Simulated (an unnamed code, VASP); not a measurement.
# One calculation of MgSe, two programs

Contents of INCAR:

```
SYSTEM = MgSe
ALGO = Normal
EDIFF = 1E-8
ENCUT = 520
GGA = PE
GGA_COMPAT = .FALSE.
ISIF = 2
ISMEAR = -1
LASPH = .TRUE.
LCHARG = .FALSE.
LEFG = .TRUE.
LREAL = .FALSE.
LWAVE = .FALSE.
NBANDS = 16
NELM = 120
PREC = Accurate
SIGMA = 0.01
```

The input KPOINTS:

```
k-points
0
G
  7 7 4
  0 0 0
```

Contents of POSCAR:

```
MgSe
1.0
    4.3058965576      0.0000000000      0.0000000000
   -2.1529482788      3.7290158050      0.0000000000
    0.0000000000      0.0000000000      6.8167178300
Mg Se
2 2
Direct
    0.6666666667      0.3333333333      0.4983122400
    0.3333333333      0.6666666667      0.9983122400
    0.6666666667      0.3333333333      0.8766877600
    0.3333333333      0.6666666667      0.3766877600
```

Input for the unnamed code:

```yaml
crystal:
  lattice:
    - [4.3058965576, 0.0, 0.0]
    - [-2.1529482788, 3.729015805, 0.0]
    - [0.0, 0.0, 6.81671783]
  atoms:
    - { symbol: Mg, position: [0.6666666667, 0.3333333333, 0.49831224] }
    - { symbol: Mg, position: [0.3333333333, 0.6666666667, 0.99831224] }
    - { symbol: Se, position: [0.6666666667, 0.3333333333, 0.87668776] }
    - { symbol: Se, position: [0.3333333333, 0.6666666667, 0.37668776] }
kpoints:
  mp_grid: { grid: [7, 7, 4] }
scf:
  occupations: { method: fermi_dirac, width: 0.01 }
hamiltonian:
  xc: pbe
  pseudopotentials: { kind: paw }
output:
  forces: true
  stress: true
  eigenvalues: true
  efg: { contact_densities: true }
```

Change from the starting cell: equal xx and yy strain of +2 %, PAW files.

Alike in both runs: task electric field gradients; functional PBE; k mesh 7 × 7 × 4; occupations fermi-dirac, width 0.01 eV; no spin polarisation.

|  | VASP | unnamed code |
| --- | --- | --- |
| version | VASP 6.6.1 | unnamed code |
| potentials or method | VASP PAW PBE potentials, release 64 (Mg, Se) | PAW with the unnamed code's default frozen-core files, scalar-relativistic |
| plane-wave cutoff (eV) | 520 | 420 |
| valence electrons in the cell | 16 | 52 |

VASP gave:

* gap on the k mesh at the Fermi level (eV): 2.46
* pressure (GPa): -0.7
* traceless stress, the component that is largest in VASP (GPa): 1.01
* rms of the force components (eV/Å): 0.074
* size of Vzz on the site where it differs most (V/Å²): 9.9

Q: What did the unnamed code give for the same quantities?

A: gap on the k mesh at the Fermi level (eV): 2.47; pressure (GPa): -0.7; traceless stress, the component that is largest in VASP (GPa): 1.00; rms of the force components (eV/Å): 0.074; size of Vzz on the site where it differs most (V/Å²): 9.6.

Atom by atom the forces differ by 0.000 eV/Å (rms over components). VASP's potentials hold 16 valence electrons a cell and the unnamed code's 52, so a difference there can come from the potentials and not from the codes.

How long it took:

- unnamed code: 9 s of wall time on 1 thread of an Arm Neoverse V1, started by `dft run input.yaml --threads 1 --pin off --max-ram 6144MiB --backend cpu --events-out ev --progress --plain --runs-dir out`.

Each run was timed once on a host shared with other jobs, which can slow it. A run may also have computed things that aren't shown. The unnamed code was a development build.
